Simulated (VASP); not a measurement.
# Zr in VASP: single point with PBEsol+D3(BJ)

Aim: the single point of Zr with PBEsol+D3(BJ).

Everything below comes from runs of VASP 6.6.1. Logs are shortened: lines on timing, memory, paths and dates and some standing lists are left out, and cuts for length are marked.

### Step 1. The cell of the first run

The cell holds a slab with vacuum, 4 atoms: a = 3.117 Å, b = 3.117 Å, c = 27.565 Å, α = 90.00°, β = 90.00°, γ = 120.00°.

### Step 2. Single point, PBEsol+D3(BJ)

Contents of INCAR:

```
  PREC = Accurate
  ENCUT = 400
  EDIFF = 1E-6
  ISMEAR = 1
  SIGMA = 0.1
  LREAL = False
  LASPH = True
  NELM = 120
  ALGO = Normal
  ISIF = 2
  LWAVE = False
  LCHARG = True
  LDIPOL = True
  IDIPOL = 3
  DIPOL = 0.5 0.5 0.391
  GGA = PS
  IVDW = 12
  LELF = True
  LVHAR = True
  LVACPOTAV = True
  NBANDS = 32
  GGA_COMPAT = False
  NELMDL = -8
```

Contents of KPOINTS:

```
regular mesh
0
Gamma
  12 12 1
```

Contents of POSCAR:

```
Zr
1.0
    3.1168845887      0.0000000000      0.0000000000
   -1.5584422944      2.6993012344      0.0000000000
    0.0000000000      0.0000000000     27.5647232370
Zr
4
Direct
    0.6666666667      0.3333333333      0.2548758983
    0.3333333333      0.6666666667      0.3433421892
    0.6666666667      0.3333333333      0.4387665319
    0.3333333333      0.6666666667      0.5272274408
```

Potentials or basis: VASP PAW PBE potentials, release 64 (Zr_sv).

On the command line:

```bash
cat potpaw_PBE.64/Zr_sv/POTCAR > POTCAR
mpirun -np 1 vasp_std > vasp.out
```

OUTCAR:

```text
PREC = Accurate
   ENCUT = 400
   EDIFF = 1E-6
   ISMEAR = 1
   LREAL = False
   LASPH = True
   NELM = 120
   ISIF = 2
   GGA = PS
   IVDW = 12
   NELMDL = -8
 IVDW          = 12

 ion  position               nearest neighbor table
   1  0.667  0.333  0.255-   2 3.03   2 3.03   2 3.03
   2  0.333  0.667  0.343-   1 3.03   1 3.03   1 3.03   3 3.19   3 3.19   3 3.19
   3  0.667  0.333  0.439-   4 3.03   4 3.03   4 3.03   2 3.19   2 3.19   2 3.19
   4  0.333  0.667  0.527-   3 3.03   3 3.03   3 3.03

  LATTYP: Found a hexagonal cell.
 ALAT       =     3.1168845887
 C/A-ratio  =     8.8436778625

  Lattice vectors:

 A1 = (   3.1168845887,   0.0000000000,   0.0000000000)
 A2 = (  -1.5584422944,   2.6993012344,   0.0000000000)
 A3 = (   0.0000000000,   0.0000000000,  27.5647232370)

Analysis of symmetry for initial positions (statically):
=====================================================================
 Subroutine PRICEL returns:
 Original cell was already a primitive cell.

 Routine SETGRP: Setting up the symmetry group for a
 hexagonal supercell.

 Subroutine GETGRP returns: Found 12 space group operations
 (whereof  6 operations were pure point group operations)
 out of a pool of 24 trial point group operations.

The static configuration has the point symmetry C_3v.
 The point group associated with its full space group is D_3d.

Analysis of symmetry for dynamics (positions and initial velocities):
=====================================================================
 Subroutine PRICEL returns:
 Original cell was already a primitive cell.

 Routine SETGRP: Setting up the symmetry group for a
 hexagonal supercell.

 Subroutine GETGRP returns: Found 12 space group operations
 (whereof  6 operations were pure point group operations)
 out of a pool of 24 trial point group operations.

The dynamic configuration has the point symmetry C_3v.
 The point group associated with its full space group is D_3d.

 Subroutine INISYM returns: Found 12 space group operations
 (whereof  6 operations are pure point group operations),
 and found     1 'primitive' translations

----------------------------------------------------------------------------------------

                                     Primitive cell

  volume of cell :     231.9133

  direct lattice vectors                    reciprocal lattice vectors
     3.116884589  0.000000000  0.000000000     0.320833182  0.185233124  0.000000000
    -1.558442294  2.699301234  0.000000000     0.000000000  0.370466248  0.000000000
[... 89 lines left out ...]
   ISIF   =      2    stress and relaxation
   ISYM   =      2    0-nonsym 1-usesym 2-fastsym
   POTIM  = 0.5000    time-step for ionic-motion
   TEBEG  =    0.0;   TEEND  =   0.0 temperature during run
   PSTRESS=    0.0 pullay stress
   NELECT =      48.0000    total number of electrons
   NUPDOWN=      -1.0000    fix difference up-down
   EMIN   =  10.00;   EMAX   =-10.00  energy-range for DOS
   EFERMI =   0.00;   METHOD = LEGACY
   ISMEAR =     1;   SIGMA  =   0.10  broadening in eV -4-tet -1-fermi 0-gaus
   EFERMI_NEDOS =   21; number of points for ismear=-14 and -15
   IALGO  =     38    algorithm
   IMIX   =      4    mixing-type and parameters
     AMIX     =   0.40;   BMIX     =  1.00
     AMIX_MAG =   1.60;   BMIX_MAG =  1.00
  volume/ion in A,a.u.               =      57.98       391.26
  Fermi-wavevector in a.u.,A,eV,Ry     =   0.968382  1.829976 12.759048  0.937764
  Thomas-Fermi vector in A             =   2.098347
   LORBIT       =      0    0 simple, 1 ext, 2 COOP (PROOUT), +10 PAW based schemes
   GGA     = PS    functional components
   LHFCALC =     F    Hartree Fock is set to
   AEXX    =    0.0000 exact exchange contribution
   IVDW    =    12    specifies the selected vdW correction
   LEPSILON=     F    determine dielectric tensor
   LRPA    =     F    only Hartree local field effects (RPA)
 non-spin polarized calculation
 Methfessel and Paxton  Order N= 1 SIGMA  =   0.10
  energy-cutoff  :      400.00
  volume of cell :      231.91
 maximum number of plane-waves:      4243
   NGX = 11   NGY = 11   NGZ = 89

 dipolmoment           0.000000      0.000000      0.000368 electrons x Angstroem

 number of electron      48.0000001 magnetization

 dipolmoment           0.000000      0.000000     -0.001771 electrons x Angstroem

 Free energy of the ion-electron system (eV)
  ---------------------------------------------------
  ext. energy  EPLUGINS =         0.00000000
  ---------------------------------------------------
  free energy    TOTEN  =       -34.37309812 eV

  energy without entropy =      -34.37224737  energy(sigma->0) =      -34.37281454

 E-fermi :   0.9575     XC(G=0):  -5.0079

 val. band max:        0.9550995500   @ k =   0.0833  -0.0000   0.0000
 cond. band min:       0.9885221537   @ k =   0.2500   0.0000   0.0000
 fundamental gap:      0.0334226037
 Fermi energy:         0.9575452247

 k-point     1 :       0.0000    0.0000    0.0000
  band No.  band energies     occupation
      1     -47.7686      2.00000
      2     -47.7313      2.00000
      3     -47.4059      2.00000
      4     -47.3283      2.00000
      5     -26.2401      2.00000
      6     -26.0933      2.00000
[... 654 lines left out ...]
     31       3.6896      0.00000
     32       4.7405      0.00000

------------------------ aborting loop because EDIFF is reached ----------------------------------------

 Edisp (eV)   -1.78497

 E8    (eV) :    -1.3403

  FORCE on cell =-STRESS in cart. coord.  units (eV):
  Direction    XX          YY          ZZ          XY          YZ          ZX
  --------------------------------------------------------------------------------------
  -------------------------------------------------------------------------------------
  Total      -0.79604    -0.79604    -0.18019     0.00000     0.00000     0.00000
  in kB      -5.49949    -5.49949    -1.24486     0.00000     0.00000     0.00000
  external pressure =       -4.08 kB  Pullay stress =        0.00 kB

 VOLUME and BASIS-vectors are now :
 -----------------------------------------------------------------------------
  energy-cutoff  :      400.00
  volume of cell :      231.91
      direct lattice vectors                 reciprocal lattice vectors
     3.116884589  0.000000000  0.000000000     0.320833182  0.185233124  0.000000000
    -1.558442294  2.699301234  0.000000000     0.000000000  0.370466248  0.000000000
     0.000000000  0.000000000 27.564723237     0.000000000  0.000000000  0.036278253

 POSITION                                       TOTAL-FORCE (eV/Angst)
 -----------------------------------------------------------------------------------
      1.55844      0.89977      7.02558        -0.000000     -0.000000     -0.003355
     -0.00000      1.79953      9.46413         0.000000     -0.000000      0.010111
      1.55844      0.89977     12.09448        -0.000000      0.000000     -0.010111
     -0.00000      1.79953     14.53288         0.000000      0.000000      0.003355
 -----------------------------------------------------------------------------------
    total drift:                                0.000000      0.000000     -0.443153

  FREE ENERGIE OF THE ION-ELECTRON SYSTEM (eV)
  ---------------------------------------------------
  free  energy   TOTEN  =       -36.1580692382 eV

  energy  without entropy=      -36.1572184896  energy(sigma->0) =      -36.15778566

 vacuum level on the upper side and lower side of the slab         5.314         5.352
```

OSZICAR:

```text
N       E                     dE             d eps       ncg     rms          rms(c)
DAV:   1     0.381573089731E+03    0.38157E+03   -0.23065E+04  1584   0.110E+03
DAV:   2     0.286782538094E+01   -0.37871E+03   -0.36546E+03  1488   0.355E+02
DAV:   3    -0.341777514945E+02   -0.37046E+02   -0.36032E+02  2064   0.676E+01
[... 28 lines left out ...]
DAV:  32    -0.343730909018E+02   -0.44602E-05   -0.15928E-07  1024   0.253E-03    0.117E-03
DAV:  33    -0.343730934401E+02   -0.25382E-05   -0.65742E-08   904   0.117E-03    0.880E-04
DAV:  34    -0.343730960706E+02   -0.26305E-05   -0.46769E-08   840   0.112E-03    0.123E-04
DAV:  35    -0.343730973845E+02   -0.13140E-05   -0.23877E-08   784   0.591E-04    0.321E-04
DAV:  36    -0.343730981195E+02   -0.73494E-06   -0.15990E-08   800   0.500E-04
   1 F= -.36158069E+02 E0= -.36157786E+02  d E =-.850749E-03
```

stdout:

```text
POSCAR found type information on POSCAR Zr
 POSCAR found :  1 types and       4 ions
 scaLAPACK will be used
 -----------------------------------------------------------------------------
|                                                                             |
[... 23 lines left out ...]
|     field-free region was found. Please increase the size of  your cell     |
|     in the dimension of the dipole correction to obtain accurate            |
|     workfunction values.                                                    |
|                                                                             |
 -----------------------------------------------------------------------------
```

It took 4.1 min on 1 thread of Intel Xeon 8259CL, shared host; peak memory 0.29 GiB.

What came out:

| Item | Value |
| --- | --- |
| Free energy | -36.1581 eV |
| Largest force | 0.010 eV/Å |
| Band gap on the k mesh | zero (bands 24 and 25 overlap by 1.26 eV) |
| Dispersion energy per atom | -0.446 eV |

Forces in eV/Å, atoms in the order of the input:
```
Zr   0.000  0.000 -0.003
Zr   0.000  0.000  0.010
Zr   0.000  0.000 -0.010
Zr   0.000  0.000  0.003
```

Caveat: the PAW data sets were made with another functional, which shifts forces and pressure a little.

The gap in the log of VASP goes by the Fermi energy; the results here count the filled bands.